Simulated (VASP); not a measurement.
# Pt (Fm-3m) in VASP: single point with PBE+D3(BJ)

Aim: the single point of Pt with PBE+D3(BJ).

All numbers are computed with VASP 6.6.1; they aren't measurements. Logs are shortened: lines on timing, memory, paths and dates and some standing lists are left out, and cuts for length are marked.

## 1. The cell of the first run

It takes space group Fm-3m (No. 225, cubic). Conventional cell: a = 3.928 Å, b = 3.928 Å, c = 3.928 Å, α = 90.00°, β = 90.00°, γ = 90.00°. Pt (site symmetry m-3m) has 12 Pt at 2.78 Å within 3.7 Å.

## 2. Single point, PBE+D3(BJ)

Input file INCAR:

```
ALGO     = Normal         # electronic algorithm
EDIFF    = 1E-6           # SCF threshold, eV
ENCUT    = 500            # plane-wave cutoff, eV
GGA      = PE             # functional
GGA_COMPAT= False        
ISIF     = 2              # what is computed and relaxed
ISMEAR   = 0              # smearing method
IVDW     = 12             # dispersion correction
LASPH    = True           # aspherical terms in the spheres
LCHARG   = False          # write CHGCAR
LREAL    = False          # projectors in reciprocal space
LWAVE    = False          # write WAVECAR
NBANDS   = 11             # bands
NELM     = 120            # most SCF steps
PREC     = Accurate       # precision mode
SIGMA    = 0.1            # smearing width, eV
```

Input file KPOINTS:

```
k-points
0
Gamma
  18 18 18
```

Input file POSCAR:

```
Pt
1.0
    0.0000000000      1.9641711731      1.9641711731
    1.9641711731      0.0000000000      1.9641711731
    1.9641711731      1.9641711731      0.0000000000
Pt
1
Direct
    0.0000000000      0.0000000000      0.0000000000
```

Potentials or basis: VASP PAW PBE potentials, release 64 (Pt).

Started as:

```bash
$ cat potpaw_PBE.64/Pt/POTCAR > POTCAR
$ mpirun -np 1 vasp_std > vasp.out
```

OUTCAR:

```text
EDIFF = 1E-6
   ENCUT = 500
   GGA = PE
   ISIF = 2
   ISMEAR = 0
   IVDW = 12
   LASPH = True
   LREAL = False
   NELM = 120
   PREC = Accurate
 IVDW          = 12

 ion  position               nearest neighbor table
   1  0.000  0.000  0.000-

  LATTYP: Found a face centered cubic cell.
 ALAT       =     3.9283423462

  Lattice vectors:

 A1 = (   0.0000000000,   1.9641711731,   1.9641711731)
 A2 = (   1.9641711731,   0.0000000000,   1.9641711731)
 A3 = (   1.9641711731,   1.9641711731,   0.0000000000)

Analysis of symmetry for initial positions (statically):
=====================================================================
 Subroutine PRICEL returns:
 Original cell was already a primitive cell.

 Routine SETGRP: Setting up the symmetry group for a
 face centered cubic supercell.

 Subroutine GETGRP returns: Found 48 space group operations
 (whereof 48 operations were pure point group operations)
 out of a pool of 48 trial point group operations.

The static configuration has the point symmetry O_h .

Analysis of symmetry for dynamics (positions and initial velocities):
=====================================================================
 Subroutine PRICEL returns:
 Original cell was already a primitive cell.

 Routine SETGRP: Setting up the symmetry group for a
 face centered cubic supercell.

 Subroutine GETGRP returns: Found 48 space group operations
 (whereof 48 operations were pure point group operations)
 out of a pool of 48 trial point group operations.

The dynamic configuration has the point symmetry O_h .

 Subroutine INISYM returns: Found 48 space group operations
 (whereof 48 operations are pure point group operations),
 and found     1 'primitive' translations

----------------------------------------------------------------------------------------

                                     Primitive cell

  volume of cell :      15.1554

  direct lattice vectors                    reciprocal lattice vectors
     0.000000000  1.964171173  1.964171173    -0.254560298  0.254560298  0.254560298
     1.964171173  0.000000000  1.964171173     0.254560298 -0.254560298  0.254560298
     1.964171173  1.964171173  0.000000000     0.254560298  0.254560298 -0.254560298

  length of vectors
     2.777757512  2.777757512  2.777757512     0.440911370  0.440911370  0.440911370

  position of ions in fractional coordinates (direct lattice)
     0.000000000  0.000000000  0.000000000

  ion indices of the primitive-cell ions
   primitive index   ion index
                 1           1

----------------------------------------------------------------------------------------

 KPOINTS: k-points

Automatic generation of k-mesh.
 Grid dimensions read from file:
 generate k-points for:   18   18   18

 Generating k-lattice:

  Cartesian coordinates                     Fractional coordinates (reciprocal lattice)
    -0.014142239  0.014142239  0.014142239     0.055555556  0.000000000  0.000000000
     0.014142239 -0.014142239  0.014142239     0.000000000  0.055555556  0.000000000
     0.014142239  0.014142239 -0.014142239     0.000000000  0.000000000  0.055555556

  Length of vectors
     0.024495076  0.024495076  0.024495076

  Shift w.r.t. Gamma in fractional coordinates (k-lattice)
     0.000000000  0.000000000  0.000000000

 Subroutine IBZKPT returns following result:
 ===========================================

 Found    195 irreducible k-points:

 Following reciprocal coordinates:
            Coordinates               Weight
  0.000000  0.000000  0.000000      1.000000
  0.055556  0.000000  0.000000      8.000000
  0.111111  0.000000  0.000000      8.000000
  0.166667  0.000000  0.000000      8.000000
  0.222222  0.000000  0.000000      8.000000
  0.277778  0.000000  0.000000      8.000000
[... 16 lines left out ...]
 -0.277778  0.055556  0.000000     24.000000
 -0.222222  0.055556  0.000000     24.000000
 [... further k-points ...]
   k-points           NKPTS =    195   k-points in BZ     NKDIM =    195   number of bands    NBANDS=     11
   number of dos      NEDOS =    301   number of ions     NIONS =      1
   total plane-waves  NPLWV =   8000
   dimension x,y,z NGX =    20 NGY =   20 NGZ =   20
   dimension x,y,z NGXF=    40 NGYF=   40 NGZF=   40
   ions per type =               1
   NGX,Y,Z   is equivalent  to a cutoff of  11.97, 11.97, 11.97 a.u.
   NGXF,Y,Z  is equivalent  to a cutoff of  23.94, 23.94, 23.94 a.u.
 SYSTEM =  unknown system
   PREC   = accura    normal or accurate (medium, high low for compatibility)
   ISTART =      0    job   : 0-new  1-cont  2-samecut
   ICHARG =      2    charge: 1-file 2-atom 10-const
   ISPIN  =      1    spin polarized calculation?
   LNONCOLLINEAR =      F non collinear calculations
   LSORBIT =      F    spin-orbit coupling
   LASPH  =      T    aspherical Exc in radial PAW
   ENCUT  =  500.0 eV  36.75 Ry    6.06 a.u.   5.06  5.06  5.06*2*pi/ulx,y,z
   NELM   =    120;   NELMIN=  2; NELMDL= -5     # of ELM steps
   EDIFF  = 0.1E-05   stopping-criterion for ELM
   LREAL  =      F    real-space projection
   EDIFFG = 0.1E-04   stopping-criterion for IOM
   NSW    =      0    number of steps for IOM
   IBRION =     -1    ionic relax: 0-MD 1-quasi-New 2-CG
   NFREE  =      0    steps in history (QN), initial steepest desc. (CG)
   ISIF   =      2    stress and relaxation
   ISYM   =      2    0-nonsym 1-usesym 2-fastsym
   POTIM  = 0.5000    time-step for ionic-motion
   TEBEG  =    0.0;   TEEND  =   0.0 temperature during run
   PSTRESS=    0.0 pullay stress
   NELECT =      10.0000    total number of electrons
   NUPDOWN=      -1.0000    fix difference up-down
   EMIN   =  10.00;   EMAX   =-10.00  energy-range for DOS
   EFERMI =   0.00;   METHOD = LEGACY
   ISMEAR =     0;   SIGMA  =   0.10  broadening in eV -4-tet -1-fermi 0-gaus
   EFERMI_NEDOS =   21; number of points for ismear=-14 and -15
   IALGO  =     38    algorithm
   IMIX   =      4    mixing-type and parameters
     AMIX     =   0.40;   BMIX     =  1.00
     AMIX_MAG =   1.60;   BMIX_MAG =  1.00
  volume/ion in A,a.u.               =      15.16       102.27
  Fermi-wavevector in a.u.,A,eV,Ry     =   1.425232  2.693298 27.637319  2.031286
  Thomas-Fermi vector in A             =   2.545638
   LORBIT       =      0    0 simple, 1 ext, 2 COOP (PROOUT), +10 PAW based schemes
   GGA     = PE    functional components
   LHFCALC =     F    Hartree Fock is set to
   AEXX    =    0.0000 exact exchange contribution
   IVDW    =    12    specifies the selected vdW correction
   LEPSILON=     F    determine dielectric tensor
   LRPA    =     F    only Hartree local field effects (RPA)
 non-spin polarized calculation
 Gauss-broadening in eV      SIGMA  =   0.10
  energy-cutoff  :      500.00
  volume of cell :       15.16
 maximum number of plane-waves:       397
   NGX = 11   NGY = 11   NGZ = 11

 number of electron      10.0000001 magnetization

 Free energy of the ion-electron system (eV)
  ---------------------------------------------------
  ext. energy  EPLUGINS =         0.00000000
  ---------------------------------------------------
  free energy    TOTEN  =        -6.08847222 eV

  energy without entropy =       -6.07772481  energy(sigma->0) =       -6.08309852

 E-fermi :  11.1725     XC(G=0): -13.4615

 val. band max:       11.1721284804   @ k =   0.5000   0.5000   0.0000
 cond. band min:      11.1736163526   @ k =  -0.3333   0.3889   0.1111
 fundamental gap:      0.0014878722
 Fermi energy:        11.1725039854

 k-point     1 :       0.0000    0.0000    0.0000
  band No.  band energies     occupation
      1       1.0094      2.00000
      2       7.4116      2.00000
      3       7.4116      2.00000
      4       7.4116      2.00000
      5       9.5488      2.00000
      6       9.5488      2.00000
      7      25.8246      0.00000
      8      30.7628      0.00000
      9      30.7628      0.00000
     10      30.7628      0.00000
     11      36.0894      0.00000

 k-point     2 :       0.0556    0.0000    0.0000
  band No.  band energies     occupation
      1       1.1333      2.00000
      2       7.3560      2.00000
      3       7.4611      2.00000
      4       7.4611      2.00000
      5       9.5209      2.00000
      6       9.5209      2.00000
      7      26.0178      0.00000
      8      30.0947      0.00000
      9      30.9530      0.00000
     10      30.9530      0.00000
     11      36.8266      0.00000

 k-point     3 :       0.1111    0.0000    0.0000
  band No.  band energies     occupation
      1       1.4940      2.00000
      2       7.2131      2.00000
      3       7.5906      2.00000
      4       7.5906      2.00000
      5       9.4612      2.00000
      6       9.4612      2.00000
      7      26.5436      0.00000
      8      28.6933      0.00000
      9      31.5056      0.00000
     10      31.5056      0.00000
     11      37.6258      0.00000

 k-point     4 :       0.1667    0.0000    0.0000
  band No.  band energies     occupation
      1       2.0523      2.00000
      2       7.0536      2.00000
      3       7.7364      2.00000
      4       7.7364      2.00000
      5       9.4455      2.00000
      6       9.4455      2.00000
      7      27.0559      0.00000
      8      27.2442      0.00000
      9      32.3640      0.00000
     10      32.3640      0.00000
     11      36.0527      0.00000

 k-point     5 :       0.2222    0.0000    0.0000
  band No.  band energies     occupation
      1       2.7208      2.00000
      2       6.9982      2.00000
      3       7.7992      2.00000
      4       7.7992      2.00000
      5       9.5822      2.00000
      6       9.5822      2.00000
      7      25.3665      0.00000
      8      27.6076      0.00000
      9      33.3801      0.00000
     10      33.3801      0.00000
     11      34.7785      0.00000
[... 211 lines left out ...]
 k-point    21 :      -0.3889    0.0556    0.0000
  band No.  band energies     occupation
      1       3.9882      2.00000
      2       7.3779      2.00000
      3       7.4998      2.00000
      4       9.0393      2.00000
      5      10.7079      2.00000
      6      11.4815      0.00001
      7      18.8200      0.00000
      8      25.9338      0.00000
      9      30.0235      0.00000
     10      31.3040      0.00000
     11      37.6054      0.00000

 k-point    22 :      -0.3333    0.0556    0.0000
  band No.  band energies     occupation
      1       3.8992      2.00000
      2       7.5081      2.00000
      3       7.6200      2.00000
      4       8.0450      2.00000
      5      10.2347      2.00000
      6      10.9729      1.99525
      7      20.8115      0.00000
      8      26.4898      0.00000
      9      30.7651      0.00000
     10      32.7306      0.00000
     11      35.9209      0.00000

 k-point    23 :      -0.2778    0.0556    0.0000
  band No.  band energies     occupation
      1       3.6041      2.00000
      2       7.2474      2.00000
      3       7.6915      2.00000
      4       7.7645      2.00000
      5       9.7444      2.00000
      6      10.4710      2.00000
      7      22.8874      0.00000
      8      27.1988      0.00000
      9      31.6823      0.00000
     10      34.3266      0.00000
     11      34.5312      0.00000

 k-point    24 :      -0.2222    0.0556    0.0000
  band No.  band energies     occupation
      1       3.0468      2.00000
      2       6.9244      2.00000
      3       7.8002      2.00000
      4       7.8672      2.00000
      5       9.3574      2.00000
      6      10.0329      2.00000
      7      24.8347      0.00000
      8      27.7072      0.00000
      9      32.1900      0.00000
     10      33.6128      0.00000
     11      34.8532      0.00000

 [... further k-points ...]

------------------------ aborting loop because EDIFF is reached ----------------------------------------

 Edisp (eV)   -0.77527

 E8    (eV) :    -0.3555

  FORCE on cell =-STRESS in cart. coord.  units (eV):
  Direction    XX          YY          ZZ          XY          YZ          ZX
  --------------------------------------------------------------------------------------
  -------------------------------------------------------------------------------------
  Total      -0.04592    -0.04592    -0.04592     0.00000     0.00000     0.00000
  in kB      -4.85424    -4.85424    -4.85424     0.00000     0.00000     0.00000
  external pressure =       -4.85 kB  Pullay stress =        0.00 kB

 VOLUME and BASIS-vectors are now :
 -----------------------------------------------------------------------------
  energy-cutoff  :      500.00
  volume of cell :       15.16
      direct lattice vectors                 reciprocal lattice vectors
     0.000000000  1.964171173  1.964171173    -0.254560298  0.254560298  0.254560298
     1.964171173  0.000000000  1.964171173     0.254560298 -0.254560298  0.254560298
     1.964171173  1.964171173  0.000000000     0.254560298  0.254560298 -0.254560298

 POSITION                                       TOTAL-FORCE (eV/Angst)
 -----------------------------------------------------------------------------------
      0.00000      0.00000      0.00000        -0.000000      0.000000     -0.000000
 -----------------------------------------------------------------------------------
    total drift:                               -0.000000     -0.000000     -0.000000

  FREE ENERGIE OF THE ION-ELECTRON SYSTEM (eV)
  ---------------------------------------------------
  free  energy   TOTEN  =        -6.8637419247 eV

  energy  without entropy=       -6.8529945186  energy(sigma->0) =       -6.85836822
```

It took 31 s on 1 thread of AMD EPYC (Zen 3), shared host; peak memory 0.13 GiB.

Results:

| Quantity | Value |
| --- | --- |
| Free energy | -6.8637 eV |
| Pressure | -0.5 GPa |
| Band gap on the k mesh | zero (bands 5 and 6 overlap by 2.21 eV) |
| Dispersion energy per atom | -0.775 eV |

Caveat: spin-orbit coupling is left out, which moves the levels of the heavy elements.
